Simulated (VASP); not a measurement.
# Tl3Zn (Fm-3m) in VASP: further runs

The runs below take Tl3Zn through single point, relaxation of cell and atoms, with LDA.

Program: VASP 6.6.1. These are calculated values, not measurements. Logs are shortened: lines on timing, memory, paths and dates and some standing lists are left out, and cuts for length are marked.

**1. The cell of the first run**

It takes space group Fm-3m (No. 225, cubic). The conventional cell has a = 6.949 Å, b = 6.949 Å, c = 6.949 Å, α = 90.00°, β = 90.00°, γ = 90.00°. Zn (site symmetry m-3m) has 14 Tl at 3.01 to 3.47 Å within 4.0 Å. Tl (site symmetry m-3m) has 8 Tl at 3.01 Å and 6 Zn at 3.47 Å within 4.0 Å. Tl (site symmetry -43m) has 4 Zn at 3.01 Å and 10 Tl at 3.01 to 3.47 Å within 4.0 Å.

**2. Single point, LDA**

INCAR reads:

```
SYSTEM = Tl3Zn
  ALGO = Normal
  EDIFF = 1E-6
  ENCUT = 520
  GGA = CA
  ISIF = 2
  ISMEAR = 1
  LASPH = .TRUE.
  LCHARG = .FALSE.
  LREAL = .FALSE.
  LWAVE = .FALSE.
  NBANDS = 34
  NELM = 80
  PREC = Accurate
  SIGMA = 0.3
```

KPOINTS reads:

```
k-points
0
G
  4 4 4
  0 0 0
```

POSCAR reads:

```
Tl3Zn
1.0
    4.9138941166      0.0000000000      0.0000000000
    2.4569470583      4.2555571365      0.0000000000
    2.4569470583      1.4185190455      4.0121777452
Zn Tl
1 3
Direct
    0.0000000000      0.0000000000      0.0000000000
    0.5000000000      0.5000000000      0.5000000000
    0.2500000000      0.2500000000      0.2500000000
    0.7500000000      0.7500000000      0.7500000000
```

Potentials or basis: VASP PAW LDA potentials, release 64 (Zn, Tl_d).

Started as:

```console
$ cat potpaw_LDA.64/Zn/POTCAR potpaw_LDA.64/Tl_d/POTCAR > POTCAR
$ mpirun -np 1 vasp_std > vasp.out
```

OUTCAR:

```text
SYSTEM = Tl3Zn
   EDIFF = 1E-6
   ENCUT = 520
   GGA = CA
   ISIF = 2
   ISMEAR = 1
   LASPH = .TRUE.
   LREAL = .FALSE.
   NELM = 80
   PREC = Accurate

 ion  position               nearest neighbor table
   1  0.000  0.000  0.000-   4 3.01   3 3.01   3 3.01   4 3.01   4 3.01   3 3.01   3 3.01   4 3.01
                             2 3.47   2 3.47   2 3.47   2 3.47   2 3.47   2 3.47
   2  0.500  0.500  0.500-   3 3.01   4 3.01   3 3.01   4 3.01   3 3.01   4 3.01   4 3.01   3 3.01
                             1 3.47   1 3.47   1 3.47   1 3.47   1 3.47   1 3.47
   3  0.250  0.250  0.250-   1 3.01   2 3.01   1 3.01   2 3.01   1 3.01   2 3.01   2 3.01   1 3.01
                             4 3.47   4 3.47   4 3.47   4 3.47   4 3.47   4 3.47
   4  0.750  0.750  0.750-   2 3.01   1 3.01   1 3.01   2 3.01   2 3.01   1 3.01   1 3.01   2 3.01
                             3 3.47   3 3.47   3 3.47   3 3.47   3 3.47   3 3.47

  LATTYP: Found a face centered cubic cell.
 ALAT       =     6.9492957038

  Lattice vectors:

 A1 = (   4.9138941166,   0.0000000000,   0.0000000000)
 A2 = (   2.4569470583,   4.2555571365,   0.0000000000)
 A3 = (   2.4569470583,   1.4185190455,   4.0121777452)

Analysis of symmetry for initial positions (statically):
=====================================================================
 Subroutine PRICEL returns:
 Original cell was already a primitive cell.

 Routine SETGRP: Setting up the symmetry group for a
 face centered cubic supercell.

 Subroutine GETGRP returns: Found 48 space group operations
 (whereof 48 operations were pure point group operations)
 out of a pool of 48 trial point group operations.

The static configuration has the point symmetry O_h .

Analysis of symmetry for dynamics (positions and initial velocities):
=====================================================================
 Subroutine PRICEL returns:
 Original cell was already a primitive cell.

 Routine SETGRP: Setting up the symmetry group for a
 face centered cubic supercell.

 Subroutine GETGRP returns: Found 48 space group operations
 (whereof 48 operations were pure point group operations)
 out of a pool of 48 trial point group operations.

The dynamic configuration has the point symmetry O_h .

 Subroutine INISYM returns: Found 48 space group operations
 (whereof 48 operations are pure point group operations),
 and found     1 'primitive' translations

----------------------------------------------------------------------------------------

[... 80 lines left out ...]
   LREAL  =      F    real-space projection
   EDIFFG = 0.1E-04   stopping-criterion for IOM
   NSW    =      0    number of steps for IOM
   IBRION =     -1    ionic relax: 0-MD 1-quasi-New 2-CG
   NFREE  =      0    steps in history (QN), initial steepest desc. (CG)
   ISIF   =      2    stress and relaxation
   ISYM   =      2    0-nonsym 1-usesym 2-fastsym
   POTIM  = 0.5000    time-step for ionic-motion
   TEBEG  =    0.0;   TEEND  =   0.0 temperature during run
   PSTRESS=    0.0 pullay stress
   NELECT =      51.0000    total number of electrons
   NUPDOWN=      -1.0000    fix difference up-down
   EMIN   =  10.00;   EMAX   =-10.00  energy-range for DOS
   EFERMI =   0.00;   METHOD = LEGACY
   ISMEAR =     1;   SIGMA  =   0.30  broadening in eV -4-tet -1-fermi 0-gaus
   EFERMI_NEDOS =   21; number of points for ismear=-14 and -15
   IALGO  =     38    algorithm
   IMIX   =      4    mixing-type and parameters
     AMIX     =   0.40;   BMIX     =  1.00
     AMIX_MAG =   1.60;   BMIX_MAG =  1.00
  volume/ion in A,a.u.               =      20.98       141.55
  Fermi-wavevector in a.u.,A,eV,Ry     =   1.386790  2.620653 26.166548  1.923187
  Thomas-Fermi vector in A             =   2.511073
   LORBIT       =      0    0 simple, 1 ext, 2 COOP (PROOUT), +10 PAW based schemes
   GGA     = CA    functional components
   LHFCALC =     F    Hartree Fock is set to
   AEXX    =    0.0000 exact exchange contribution
   IVDW    =     0    specifies the selected vdW correction
   LEPSILON=     F    determine dielectric tensor
   LRPA    =     F    only Hartree local field effects (RPA)
 non-spin polarized calculation
 Methfessel and Paxton  Order N= 1 SIGMA  =   0.30
  energy-cutoff  :      520.00
  volume of cell :       83.90
 maximum number of plane-waves:      2276
 NGX is ok and might be reduce to    40

 number of electron      50.9999995 magnetization

 Free energy of the ion-electron system (eV)
  ---------------------------------------------------
  ext. energy  EPLUGINS =         0.00000000
  ---------------------------------------------------
  free energy    TOTEN  =        -9.37185895 eV

  energy without entropy =       -9.35026355  energy(sigma->0) =       -9.36466048

 E-fermi :   8.4427     XC(G=0): -11.6968

 val. band max:        8.1056161150   @ k =   0.5000   0.0000   0.0000
 cond. band min:       8.5270438392   @ k =  -0.2500   0.5000   0.2500
 fundamental gap:      0.4214277242
 Fermi energy:         8.4426667056

 k-point     1 :       0.0000    0.0000    0.0000
  band No.  band energies     occupation
      1      -4.5893      2.00000
      2      -4.5893      2.00000
      3      -4.3782      2.00000
      4      -4.3782      2.00000
      5      -4.3782      2.00000
      6      -4.1399      2.00000
[... 285 lines left out ...]
     33      15.8389      0.00000
     34      16.0183      0.00000

------------------------ aborting loop because EDIFF is reached ----------------------------------------

  FORCE on cell =-STRESS in cart. coord.  units (eV):
  Direction    XX          YY          ZZ          XY          YZ          ZX
  --------------------------------------------------------------------------------------
  -------------------------------------------------------------------------------------
  Total        5.4645777      5.4645777      5.4645777     -0.0000000     -0.0000000      0.0000000
  in kB      104.3529680    104.3529680    104.3529680     -0.0000000     -0.0000000      0.0000000
  external PRESSURE =     104.3529680 kB  Pullay stress =       0.0000000 kB

 VOLUME and BASIS-vectors are now :
 -----------------------------------------------------------------------------
  energy-cutoff  :      520.00
  volume of cell :       83.90
      direct lattice vectors                 reciprocal lattice vectors
     4.913894117  0.000000000  0.000000000     0.203504588 -0.117493429 -0.083080400
     2.456947058  4.255557137  0.000000000     0.000000000  0.234986858 -0.083080400
     2.456947058  1.418519046  4.012177745     0.000000000  0.000000000  0.249241201

 POSITION                                       TOTAL-FORCE (eV/Angst)
 -----------------------------------------------------------------------------------
      0.00000      0.00000      0.00000        -0.000000     -0.000000      0.000000
      4.91389      2.83704      2.00609        -0.000000     -0.000000      0.000000
      2.45695      1.41852      1.00304         0.000000      0.000000      0.000000
      7.37084      4.25556      3.00913        -0.000000     -0.000000     -0.000000
 -----------------------------------------------------------------------------------
    total drift:                                0.000000     -0.000000     -0.000000

  FREE ENERGIE OF THE ION-ELECTRON SYSTEM (eV)
  ---------------------------------------------------
  free  energy   TOTEN  =        -9.3718589511 eV

  energy  without entropy=       -9.3502635515  energy(sigma->0) =       -9.36466048
```

stdout:

```text
POSCAR found type information on POSCAR ZnTl
 POSCAR found :  2 types and       4 ions
 scaLAPACK will be used
 LDA part: xc-table for (Slater(with rela. corr.)+CA(PZ))
 , standard interpolation
 POSCAR, INCAR and KPOINTS ok, starting setup
 FFT: planning ... GRIDC
 FFT: planning ... GRID_SOFT
 FFT: planning ... GRID
 WAVECAR not read
 entering main loop
```

It took 19 s on 1 thread of Intel Xeon 8481C, shared host; peak memory 0.21 GiB.

What came out:

| Item | Value |
| --- | --- |
| Free energy | -9.3719 eV |
| Pressure | 10.4 GPa |
| Band gap on the k mesh | zero (an odd number of electrons rules out a gap without spin polarisation) |

Caveat: the k points lie up to 0.39 Å⁻¹ apart, too coarse for converged energies and pressures of a metal; spin-orbit coupling is left out, which moves the levels of the heavy elements.

**3. Relaxation of cell and atoms, LDA, target pressure 10 GPa, at which the enthalpy is minimised**

This run uses another cell than the first one, of 28.12 Å³/atom.

INCAR reads:

```
PREC = Accurate
ENCUT = 600
EDIFF = 1E-7
ISMEAR = 1
SIGMA = 0.3
LREAL = False
LASPH = True
NELM = 80
ALGO = Normal
ISIF = 3
LWAVE = False
LCHARG = False
IBRION = 2
NSW = 80
EDIFFG = -0.01
PSTRESS = 100.0
```

KPOINTS reads:

```
regular mesh
0
Gamma
  4 4 4
```

POSCAR reads:

```
Tl3Zn
1.0
    5.4180300000      0.0000000000      0.0000000000
    2.7090150000      4.6921516185      0.0000000000
    2.7090150000      1.5640505395      4.4238029704
Zn Tl
1 3
Direct
    0.0000000000      0.0000000000      0.0000000000
    0.5000000000      0.5000000000      0.5000000000
    0.2500000000      0.2500000000      0.2500000000
    0.7500000000      0.7500000000      0.7500000000
```

Potentials or basis: VASP PAW LDA potentials, release 64 (Zn, Tl_d).

Started as:

```console
$ cat potpaw_LDA.64/Zn/POTCAR potpaw_LDA.64/Tl_d/POTCAR > POTCAR
$ mpirun -np 1 vasp_std > vasp.out
```

Wall time 2 min (1 thread of Intel Xeon 8481C, shared host); peak memory 0.27 GiB.

It converged, with:

- Free energy: -9.4019 eV
- Relaxed volume: 21.08 Å³/atom
- Relaxed cell: a = 4.922 Å, b = 4.922 Å, c = 4.922 Å, α = 60.00°, β = 60.00°, γ = 60.00°
- Space group after relaxing (to 0.1 Å): Fm-3m (No. 225)
- Energy change on relaxing (the run minimises the enthalpy): +28.8 meV/atom
- Ionic steps: 6
- Pressure after relaxing: 10.0 GPa
- Band gap on the k mesh: zero (an odd number of electrons rules out a gap without spin polarisation)

The path:
```tsv
step	energy change (eV)	largest force (eV/Å)	pressure (GPa)	volume (Å³)
1	0.0000	0.0000	-4.21	112.46
2	0.8640	0.0000	21.94	76.57
3	0.1034	0.0000	9.77	84.52
4	0.1352	0.0000	10.36	84.01
5	0.1004	0.0000	9.72	84.57
6	0.1151	0.0000	10.00	84.33
```

Final structure:
```
Zn Tl
1.0
     4.92228    0.00000    0.00000
     2.46114    4.26282    0.00000
     2.46114    1.42094    4.01902
Zn Tl
1 3
Cartesian
  0.0000 0.0000 0.0000
  4.9223 2.8419 2.0095
  2.4611 1.4209 1.0048
  7.3834 4.2628 3.0143
```

Levels at points of the mesh, in eV from the Fermi level:
```
           k point  band 22  band 23  band 24  band 25  band 26  band 27  band 28  band 29
(0.00, 0.00, 0.00)    -3.94    -2.84     0.24     0.24     0.24     0.75     0.75     0.75
(0.50, 0.00, 0.00)    -7.66    -3.68    -2.32    -1.02    -1.02    -0.33    -0.33     4.02
(0.50, 0.50, 0.00)    -7.52    -5.06    -4.08    -4.08    -3.45     5.58     5.68     5.75
```

Caveat: the cell is relaxed towards a set pressure, so the run minimises the enthalpy, not the energy; the volume moved by over 15 % at a fixed basis, so the end points are rough; spin-orbit coupling is left out, which moves the levels of the heavy elements.

The gap in the log of VASP goes by the Fermi energy; the results here count the filled bands.